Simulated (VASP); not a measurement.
A run of VASP 6.6.1:

INCAR

```
PREC = Accurate
ENCUT = 500
EDIFF = 1E-6
ISMEAR = -1
SIGMA = 0.1
LREAL = False
LASPH = True
NELM = 120
ALGO = Normal
ISIF = 2
LWAVE = False
LCHARG = False
GGA = RP
NBANDS = 12
GGA_COMPAT = False
```

The input KPOINTS:

```
regular mesh
0
Gamma
  7 7 7
```

File POSCAR:

```
Hg
1.0
    4.7981289759      0.0000000000      0.0000000000
    0.0000000000      4.7981289759      0.0000000000
    0.0000000000      0.0000000000      4.7981289759
Hg
1
Direct
    0.0000000000      0.0000000000      0.0000000000
```

Potentials or basis: VASP PAW PBE potentials, release 64 (Hg).

Launch:

```console
$ cat potpaw_PBE.64/Hg/POTCAR > POTCAR
$ mpirun -np 1 vasp_std > vasp.out
```

Hardware: 1 thread of Intel Xeon 8481C (shared host).

**Question.** How long does it take, and how much memory?

**Answer.** It took 14 s on 1 thread of Intel Xeon 8481C (shared host), peak memory 0.21 GiB. Counts: scf iterations 9, k points 20.
